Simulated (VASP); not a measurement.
## FeBiO3: single point with PBE+U

FeBiO3:

```
Fe Bi O
1.0
     2.82981    1.63379    4.75844
    -2.82981    1.63379    4.75844
     0.00000   -3.26758    4.75844
Fe Bi O
2 2 6
Cartesian
  0.0000 0.0000 3.2036
  0.0000 0.0000 10.3413
  0.0000 0.0000 0.0480
  0.0000 0.0000 7.1856
  -0.4310 -1.5465 8.8332
  1.5548 0.4000 8.8332
  -1.1238 1.1465 8.8332
  1.1238 -2.1211 6.4540
  -2.3988 0.0873 6.4540
  1.2750 2.0338 6.4540
```

```
Program                : VASP 6.6.1
Task                   : single point
Functional             : PBE
Potentials or basis    : VASP PAW PBE potentials, release 64 (Fe, Bi_d, O)
Cutoff                 : 600 eV
k mesh                 : 4 × 4 × 4
Occupations            : gaussian, width 0.05 eV
Spin                   : collinear spin, ferromagnetic start
Starting moments       : [4.28, 4.28, 0.01, 0.01, 0.23, 0.23, 0.23, 0.23, 0.23, 0.23] μB
Hubbard terms          : Fe d U = 4.0 eV
Dipole correction      : no
Further INCAR settings : ALGO = Normal; EDIFF = 1e-06; NBANDS = 56
```

```
Pressure                                              : -1.7 GPa
Largest force                                         : 0.112 eV/Å
Band gap on the k mesh                                : 1.56 eV, indirect (least direct gap 1.68 eV)
Net moment                                            : 10.00 μB per cell
Site moments                                          : Fe +4.28; Bi +0.02; O +0.20 μB
Valence electrons inside the program's atomic spheres : Fe 6.62; Bi 12.52; O 4.98
```

Forces in eV/Å, atoms in the order of the input:
```
Fe   0.000  0.000 -0.082
Fe   0.000  0.000 -0.082
Bi   0.000  0.000 -0.042
Bi   0.000  0.000 -0.042
O    0.053 -0.090  0.041
O    0.051  0.091  0.041
O   -0.104 -0.001  0.041
O    0.104 -0.001  0.041
O   -0.053 -0.090  0.041
O   -0.051  0.091  0.041
```

Stress tensor (GPa, compression positive):
```
-1.80  0.00  0.00
 0.00 -1.80  0.00
 0.00  0.00 -1.56
```

Levels at points of the mesh, in eV from the valence-band top:
Spin up:
| k point | band 43 | band 44 | band 45 | band 46 | band 47 | band 48 | band 49 | band 50 |
| --- | --- | --- | --- | --- | --- | --- | --- | --- |
| (0.00, 0.00, 0.00) | -0.71 | -0.69 | 0.00 | 0.00 | 4.99 | 4.99 | 5.54 | 5.99 |
| (0.50, 0.00, 0.00) | -0.68 | -0.68 | -0.31 | -0.31 | 3.85 | 3.85 | 5.07 | 5.07 |
| (0.50, 0.50, 0.00) | -1.14 | -0.39 | -0.33 | -0.01 | 3.11 | 4.30 | 4.56 | 5.35 |
| (0.50, 0.50, 0.50) | -0.69 | -0.69 | -0.30 | -0.30 | 3.65 | 3.65 | 5.41 | 5.41 |
Spin down:
```tsv
k point	band 33	band 34	band 35	band 36	band 37	band 38	band 39	band 40
(0.00, 0.00, 0.00)	-0.78	-0.78	-0.55	-0.52	1.71	1.71	1.91	1.91
(0.50, 0.00, 0.00)	-1.30	-1.30	-0.58	-0.58	1.64	1.64	1.91	1.91
(0.50, 0.50, 0.00)	-1.35	-1.18	-0.94	-0.30	1.75	1.83	1.98	2.04
(0.50, 0.50, 0.50)	-1.56	-1.56	-0.33	-0.33	1.97	1.97	1.97	1.97
```

Eigenvalues of the final occupation matrices:
| site | spin | trace | eigenvalues |
| --- | --- | --- | --- |
| site 1 d | 1 | 5.01 | 0.98 0.98 0.98 1.03 1.03 |
| site 1 d | 2 | 0.79 | 0.09 0.09 0.09 0.26 0.26 |
| site 2 d | 1 | 5.01 | 0.98 0.98 0.98 1.03 1.03 |
| site 2 d | 2 | 0.79 | 0.09 0.09 0.09 0.26 0.26 |

Run time: 5.9 min on 1 thread of Intel Xeon 6975P-C, on a shared host, peak memory 0.51 GiB.

Caveat: spin-orbit coupling is left out, which moves the levels of the heavy elements; only a ferromagnetic start was run, and an antiferromagnetic order may lie lower in energy. The state reached can hang on the start; a lower one may exist.
